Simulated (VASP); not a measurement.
# MnO2 (P-3m1) in VASP: further runs, part 2 of 2

VASP 6.6.1.

## 4. Single point, PBE, collinear spin, ferromagnetic start (12.49 Å³/atom)

This run uses another cell than the first one, of 12.49 Å³/atom.

Input file INCAR:

```
ALGO = Normal
EDIFF = 1E-6
ENCUT = 600
GGA = PE
GGA_COMPAT = F
ISIF = 2
ISMEAR = 0
ISPIN = 2
LASPH = T
LCHARG = F
LMAXMIX = 4
LORBIT = 11
LREAL = F
LWAVE = F
MAGMOM = 2.76 0 0
NBANDS = 24
NELM = 200
PREC = Accurate
SIGMA = 0.05
```

Input file KPOINTS:

```
k-points
0
Gamma
  14 14 6
```

Input file POSCAR:

```
MnO2
1.0
    2.8744320181      0.0000000000      0.0000000000
   -1.4372160090      2.4893311491      0.0000000000
    0.0000000000      0.0000000000      5.2372373328
Mn O
1 2
Direct
    0.0000000000      0.0000000000      0.0000000000
    0.3333333333      0.6666666667      0.1824287741
    0.6666666667      0.3333333333      0.8175712259
```

Potentials or basis: VASP PAW PBE potentials, release 64 (Mn_sv, O).

Launch:

```console
cat potpaw_PBE.64/Mn_sv/POTCAR potpaw_PBE.64/O/POTCAR > POTCAR
mpirun -np 1 vasp_std > vasp.out
```

OUTCAR:

```text
EDIFF = 1E-6
   ENCUT = 600
   GGA = PE
   ISIF = 2
   ISMEAR = 0
   ISPIN = 2
   LASPH = T
   LORBIT = 11
   LREAL = F
   NELM = 200
   PREC = Accurate

 ion  position               nearest neighbor table
   1  0.000  0.000  0.000-   2 1.91   3 1.91   2 1.91   3 1.91   3 1.91   2 1.91
   2  0.333  0.667  0.182-   1 1.91   1 1.91   1 1.91
   3  0.667  0.333  0.818-   1 1.91   1 1.91   1 1.91

  LATTYP: Found a hexagonal cell.
 ALAT       =     2.8744320181
 C/A-ratio  =     1.8220077218

  Lattice vectors:

 A1 = (   2.8744320181,   0.0000000000,   0.0000000000)
 A2 = (  -1.4372160090,   2.4893311491,   0.0000000000)
 A3 = (   0.0000000000,   0.0000000000,   5.2372373328)

Analysis of symmetry for initial positions (statically):
=====================================================================
 Subroutine PRICEL returns:
 Original cell was already a primitive cell.

 Routine SETGRP: Setting up the symmetry group for a
 hexagonal supercell.

 Subroutine GETGRP returns: Found 12 space group operations
 (whereof 12 operations were pure point group operations)
 out of a pool of 24 trial point group operations.

The static configuration has the point symmetry D_3d.

Analysis of symmetry for dynamics (positions and initial velocities):
=====================================================================
 Subroutine PRICEL returns:
 Original cell was already a primitive cell.

 Routine SETGRP: Setting up the symmetry group for a
 hexagonal supercell.

 Subroutine GETGRP returns: Found 12 space group operations
 (whereof 12 operations were pure point group operations)
 out of a pool of 24 trial point group operations.

The dynamic configuration has the point symmetry D_3d.

Analysis of structural, dynamic, and magnetic symmetry:
=====================================================================
 Subroutine PRICEL returns:
 Original cell was already a primitive cell.

 Routine SETGRP: Setting up the symmetry group for a
 hexagonal supercell.

 Subroutine GETGRP returns: Found 12 space group operations
 (whereof 12 operations were pure point group operations)
 out of a pool of 24 trial point group operations.

The overall configuration has the point symmetry D_3d.

 Subroutine INISYM returns: Found 12 space group operations
 (whereof 12 operations are pure point group operations),
 and found     1 'primitive' translations

----------------------------------------------------------------------------------------

                                     Primitive cell

  volume of cell :      37.4746

  direct lattice vectors                    reciprocal lattice vectors
     2.874432018  0.000000000  0.000000000     0.347894817  0.200857166  0.000000000
    -1.437216009  2.489331149  0.000000000     0.000000000  0.401714332  0.000000000
     0.000000000  0.000000000  5.237237333     0.000000000  0.000000000  0.190940363

  length of vectors
     2.874432018  2.874432018  5.237237333     0.401714332  0.401714332  0.190940363

  position of ions in fractional coordinates (direct lattice)
     0.000000000  0.000000000  0.000000000
     0.333333333  0.666666667  0.182428774
     0.666666667  0.333333333  0.817571226

  ion indices of the primitive-cell ions
[... 71 lines left out ...]
   LNONCOLLINEAR =      F non collinear calculations
   LSORBIT =      F    spin-orbit coupling
   LASPH  =      T    aspherical Exc in radial PAW
   ENCUT  =  600.0 eV  44.10 Ry    6.64 a.u.   5.74  5.74 10.46*2*pi/ulx,y,z
   NELM   =    200;   NELMIN=  2; NELMDL= -5     # of ELM steps
   EDIFF  = 0.1E-05   stopping-criterion for ELM
   LREAL  =      F    real-space projection
   EDIFFG = 0.1E-04   stopping-criterion for IOM
   NSW    =      0    number of steps for IOM
   IBRION =     -1    ionic relax: 0-MD 1-quasi-New 2-CG
   NFREE  =      0    steps in history (QN), initial steepest desc. (CG)
   ISIF   =      2    stress and relaxation
   ISYM   =      2    0-nonsym 1-usesym 2-fastsym
   POTIM  = 0.5000    time-step for ionic-motion
   TEBEG  =    0.0;   TEEND  =   0.0 temperature during run
   PSTRESS=    0.0 pullay stress
   NELECT =      27.0000    total number of electrons
   NUPDOWN=      -1.0000    fix difference up-down
   EMIN   =  10.00;   EMAX   =-10.00  energy-range for DOS
   EFERMI =   0.00;   METHOD = LEGACY
   ISMEAR =     0;   SIGMA  =   0.05  broadening in eV -4-tet -1-fermi 0-gaus
   EFERMI_NEDOS =   21; number of points for ismear=-14 and -15
   IALGO  =     38    algorithm
   IMIX   =      4    mixing-type and parameters
     AMIX     =   0.40;   BMIX     =  1.00
     AMIX_MAG =   1.60;   BMIX_MAG =  1.00
  volume/ion in A,a.u.               =      12.49        84.30
  Fermi-wavevector in a.u.,A,eV,Ry     =   1.467632  2.773422 29.306173  2.153943
  Thomas-Fermi vector in A             =   2.583226
   LORBIT       =     11    0 simple, 1 ext, 2 COOP (PROOUT), +10 PAW based schemes
   GGA     = PE    functional components
   LHFCALC =     F    Hartree Fock is set to
   AEXX    =    0.0000 exact exchange contribution
   IVDW    =     0    specifies the selected vdW correction
   LEPSILON=     F    determine dielectric tensor
   LRPA    =     F    only Hartree local field effects (RPA)
 spin polarized calculation
 Gauss-broadening in eV      SIGMA  =   0.05
  energy-cutoff  :      600.00
  volume of cell :       37.47
 maximum number of plane-waves:      1269
 NGX is ok and might be reduce to    24
   NGX = 11   NGY = 11   NGZ = 21

 number of electron      27.0000015 magnetization       2.9999480

 Free energy of the ion-electron system (eV)
  ---------------------------------------------------
  ext. energy  EPLUGINS =         0.00000000
  ---------------------------------------------------
  free energy    TOTEN  =       -24.04296447 eV

  energy without entropy =      -24.04296447  energy(sigma->0) =      -24.04296447

 E-fermi :   3.1787     XC(G=0):  -9.8433

 val. band max:        2.7183433032   @ k =   0.0714   0.0714   0.5000
 cond. band min:       3.7069406215   @ k =   0.0000   0.0000   0.5000
 fundamental gap:      0.9885973183
 Fermi energy:         3.1786843753

 spin component 1

 k-point     1 :       0.0000    0.0000    0.0000
  band No.  band energies     occupation
      1     -78.7927      1.00000
      2     -47.4352      1.00000
      3     -47.4280      1.00000
      4     -47.4280      1.00000
      5     -16.6200      1.00000
      6     -14.4908      1.00000
[... 637 lines left out ...]
     23      19.1938      0.00000
     24      19.6994      0.00000

 [... further k-points ...]

 spin component 2

 k-point     1 :       0.0000    0.0000    0.0000
  band No.  band energies     occupation
      1     -75.5807      1.00000
      2     -44.3449      1.00000
      3     -44.3449      1.00000
      4     -44.1747      1.00000
      5     -16.4749      1.00000
      6     -14.3940      1.00000
[... 637 lines left out ...]
     23      19.6171      0.00000
     24      20.2172      0.00000

 [... further k-points ...]

------------------------ aborting loop because EDIFF is reached ----------------------------------------

  FORCE on cell =-STRESS in cart. coord.  units (eV):
  Direction    XX          YY          ZZ          XY          YZ          ZX
  --------------------------------------------------------------------------------------
  -------------------------------------------------------------------------------------
  Total       -0.1609449     -0.1609449     -0.2311020     -0.0000000      0.0000000      0.0000000
  in kB       -6.8809880     -6.8809880     -9.8804655     -0.0000000      0.0000000      0.0000000
  external PRESSURE =      -7.8808138 kB  Pullay stress =       0.0000000 kB

 VOLUME and BASIS-vectors are now :
 -----------------------------------------------------------------------------
  energy-cutoff  :      600.00
  volume of cell :       37.47
      direct lattice vectors                 reciprocal lattice vectors
     2.874432018  0.000000000  0.000000000     0.347894817  0.200857166  0.000000000
    -1.437216009  2.489331149  0.000000000     0.000000000  0.401714332  0.000000000
     0.000000000  0.000000000  5.237237333     0.000000000  0.000000000  0.190940363

 POSITION                                       TOTAL-FORCE (eV/Angst)
 -----------------------------------------------------------------------------------
      0.00000      0.00000      0.00000         0.000000      0.000000      0.000000
     -0.00000      1.65955      0.95542         0.000000      0.000000     -0.004179
      1.43722      0.82978      4.28181        -0.000000     -0.000000      0.004179
 -----------------------------------------------------------------------------------
    total drift:                                0.000000     -0.000000      0.000000

  FREE ENERGIE OF THE ION-ELECTRON SYSTEM (eV)
  ---------------------------------------------------
  free  energy   TOTEN  =       -24.0429644681 eV

  energy  without entropy=      -24.0429644681  energy(sigma->0) =      -24.04296447

 total charge

# of ion       s       p       d       tot
------------------------------------------
    1        2.199   6.106   4.443  12.748
    2        1.578   3.411   0.000   4.989
    3        1.578   3.411   0.000   4.989
--------------------------------------------------
tot          5.355  12.928   4.443  22.726

 magnetization (x)

# of ion       s       p       d       tot
------------------------------------------
    1        0.024   0.017   2.697   2.738
    2        0.004   0.032   0.000   0.036
    3        0.004   0.032   0.000   0.036
--------------------------------------------------
tot          0.031   0.082   2.697   2.809
```

It took 5.2 min on 1 thread of Intel Xeon Platinum 8488C (Sapphire Rapids), shared host; peak memory 0.33 GiB.

What came out:

* Free energy: -24.0430 eV
* Pressure: -0.8 GPa
* Largest force: 0.004 eV/Å
* Band gap on the k mesh: 0.99 eV (least direct gap 1.04 eV)
* Net moment: 3.00 μB per cell
* Site moments: Mn +2.74; O +0.04 μB
* Valence electrons inside the program's atomic spheres: Mn 12.75; O 4.99

Forces in eV/Å, atoms in the order of the input:
```
Mn   0.000  0.000  0.000
O    0.000  0.000 -0.004
O    0.000  0.000  0.004
```

Levels at points of the mesh, in eV from the valence-band top:
Spin up:
```
           k point  band 11  band 12  band 13  band 14  band 15  band 16  band 17  band 18  band 19  band 20
(0.00, 0.00, 0.00)    -2.28    -1.37    -1.28    -1.28    -0.22     2.96     2.96     6.75    10.26    12.66
(0.50, 0.00, 0.00)    -2.75    -2.06    -1.75    -1.67    -0.92     2.22     2.82    11.55    12.50    13.91
(0.00, 0.00, 0.50)    -2.28    -1.97    -1.29    -1.29    -0.06     2.97     2.97     8.49     8.86    11.99
(0.50, 0.00, 0.50)    -2.73    -1.84    -1.75    -1.69    -0.97     2.22     2.80    11.05    12.58    13.40
```
Spin down:
```csv
k point,band 8,band 9,band 10,band 11,band 12,band 13,band 14,band 15,band 16,band 17
"(0.00, 0.00, 0.00)",-4.83,-4.83,-1.23,-1.23,-1.22,0.99,0.99,2.56,4.25,4.25
"(0.50, 0.00, 0.00)",-4.23,-4.05,-2.91,-2.64,-1.88,1.27,1.74,2.03,3.71,4.16
"(0.00, 0.00, 0.50)",-4.82,-4.62,-1.84,-1.24,-1.24,0.99,0.99,2.65,4.26,4.26
"(0.50, 0.00, 0.50)",-4.35,-4.07,-2.87,-2.62,-1.66,1.26,1.74,2.03,3.69,4.15
```

Caveat: a cell with one magnetic atom can't hold antiferromagnetic order, which such compounds often take. A k mesh can miss the band edges.

## 5. Single point, PBE, collinear spin, ferromagnetic start (12.30 Å³/atom)

This run uses another cell than the first one, of 12.30 Å³/atom.

Input file INCAR:

```
PREC = Accurate
ENCUT = 600
EDIFF = 1E-6
ISMEAR = 0
SIGMA = 0.05
LREAL = F
LASPH = T
NELM = 200
ALGO = Normal
ISIF = 2
LWAVE = F
LCHARG = F
ISPIN = 2
MAGMOM = 2.76 0 0
LORBIT = 11
LMAXMIX = 4
GGA = PE
NBANDS = 24
GGA_COMPAT = F
```

Input file KPOINTS:

```
Automatic mesh
0
Gamma
  14 14 6
```

Input file POSCAR:

```
MnO2
1.0
    2.8743238944      0.0000000000      0.0000000000
   -1.4371619472      2.4892375113      0.0000000000
    0.0000000000      0.0000000000      5.1557933692
Mn O
1 2
Direct
    0.0000000000      0.0000000000      0.0000000000
    0.3333333333      0.6666666667      0.1853237768
    0.6666666667      0.3333333333      0.8146762232
```

Launch:

```console
cat potpaw_PBE.64/Mn_sv/POTCAR potpaw_PBE.64/O/POTCAR > POTCAR
mpirun -np 1 vasp_std > vasp.out
```

Wall time 5.6 min (1 thread of Intel Xeon Platinum 8259CL at 2.50GHz (Skylake/Cascade Lake), shared host); peak memory 0.32 GiB.

The run converged. Its results:

```
Free energy                                           : -24.0421 eV
Pressure                                              : -0.8 GPa
Largest force                                         : 0.008 eV/Å
Band gap on the k mesh                                : 0.98 eV (least direct gap 1.04 eV)
Net moment                                            : 3.00 μB per cell
Site moments                                          : Mn +2.74; O +0.04 μB
Valence electrons inside the program's atomic spheres : Mn 12.75; O 4.99
```

Forces on the atoms (eV/Å):
```
Mn   0.000  0.000  0.000
O    0.000  0.000 -0.008
O    0.000  0.000  0.008
```

Stress tensor (GPa, compression positive):
```
-0.67  0.00  0.00
 0.00 -0.67  0.00
 0.00  0.00 -0.94
```

Levels at points of the mesh, in eV from the valence-band top:
Spin up:
| k point | band 12 | band 13 | band 14 | band 15 | band 16 | band 17 | band 18 | band 19 |
| --- | --- | --- | --- | --- | --- | --- | --- | --- |
| (0.00, 0.00, 0.00) | -1.35 | -1.29 | -1.29 | -0.24 | 2.95 | 2.95 | 6.79 | 10.28 |
| (0.50, 0.00, 0.00) | -2.09 | -1.76 | -1.68 | -0.93 | 2.21 | 2.82 | 11.56 | 12.54 |
| (0.00, 0.00, 0.50) | -2.01 | -1.30 | -1.30 | -0.06 | 2.97 | 2.97 | 8.58 | 8.91 |
| (0.50, 0.00, 0.50) | -1.83 | -1.76 | -1.70 | -0.98 | 2.21 | 2.79 | 11.03 | 12.62 |
Spin down:
```csv
k point,band 9,band 10,band 11,band 12,band 13,band 14,band 15,band 16
"(0.00, 0.00, 0.00)",-4.83,-1.24,-1.24,-1.19,0.98,0.98,2.55,4.24
"(0.50, 0.00, 0.00)",-4.06,-2.93,-2.65,-1.91,1.26,1.73,2.02,3.70
"(0.00, 0.00, 0.50)",-4.61,-1.88,-1.25,-1.25,0.98,0.98,2.64,4.26
"(0.50, 0.00, 0.50)",-4.08,-2.88,-2.62,-1.65,1.25,1.73,2.02,3.68
```

Caveat: a cell with one magnetic atom can't hold antiferromagnetic order, which such compounds often take.

## 6. Overview

```tsv
cell	gap on the mesh (eV)	pressure (GPa)	moment (μB)	largest force (eV/Å)
a = 2.877, b = 2.877, c = 5.446 Å, angles 90.0, 90.0, 120.0°, 3 atoms, atomic positions A	1.01	-1.0	3.00	0.01
a = 2.875, b = 2.875, c = 5.344 Å, angles 90.0, 90.0, 120.0°, 3 atoms, atomic positions B	1.00	-0.9	3.00	0.01
a = 2.874, b = 2.874, c = 5.237 Å, angles 90.0, 90.0, 120.0°, 3 atoms, atomic positions C	0.99	-0.8	3.00	-
a = 2.874, b = 2.874, c = 5.156 Å, angles 90.0, 90.0, 120.0°, 3 atoms, atomic positions D	0.98	-0.8	3.00	0.01
```

Alike in all rows: task single point; level PBE; potentials or basis VASP PAW PBE potentials, release 64 (Mn_sv, O); spin collinear, ferromagnetic start; k mesh 14 × 14 × 6; cutoff (eV) 600; smearing gaussian 0.05 eV.

Caveats: a cell with one magnetic atom can't hold antiferromagnetic order, which such compounds often take.

Total energies depend on the potentials used, so only differences within one code and one set of settings carry meaning.
